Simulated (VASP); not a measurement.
A run of VASP 6.6.1 is set up as follows.

The input INCAR:

```
SYSTEM = ZrSe2
PREC = Accurate
ENCUT = 400
EDIFF = 1E-6
ISMEAR = 0
SIGMA = 0.05
LREAL = .False.
LASPH = .True.
NELM = 120
ALGO = Normal
ISIF = 2
LWAVE = .False.
LCHARG = .False.
LDIPOL = .True.
IDIPOL = 3
DIPOL = 0.5 0.5 0.255
GGA = PE
IVDW = 12
NBANDS = 19
GGA_COMPAT = .False.
NELMDL = -8
```

KPOINTS

```
Automatic mesh
0
Gamma
  9 9 1
  0 0 0
```

File POSCAR:

```
ZrSe2
1.0
    3.6643111869      0.0000000000      0.0000000000
   -1.8321555934      3.1733865752      0.0000000000
    0.0000000000      0.0000000000     24.2717788601
Zr Se
1 2
Direct
    0.0000000000      0.0000000000      0.2551500140
    0.3333333333      0.6666666667      0.3248995253
    0.3333333333      0.6666666667      0.1854005026
```

Potentials or basis: VASP PAW PBE potentials, release 64 (Zr_sv, Se).

Run with:

```bash
$ cat potpaw_PBE.64/Zr_sv/POTCAR potpaw_PBE.64/Se/POTCAR > POTCAR
$ mpirun -np 1 vasp_std > vasp.out
```

Question: Predict the dispersion energy per atom.

Answer: -0.280 eV.

Question: Estimate the largest force.

Answer: 0.019 eV/Å.

Question: What does it give for the band gap on the k mesh?

Answer: 0.81 eV (least direct gap 1.14 eV).

Forces on the atoms (eV/Å):
```
Zr   0.000  0.000  0.000
Se   0.000  0.000  0.019
Se   0.000  0.000 -0.019
```

Timing: the PBE+D3(BJ) single point behind this (3 atoms in its input) took 60 s (wall time) on one MPI rank of AMD EPYC 7R13 (Zen 3). The host was shared with other jobs, which can slow a run.
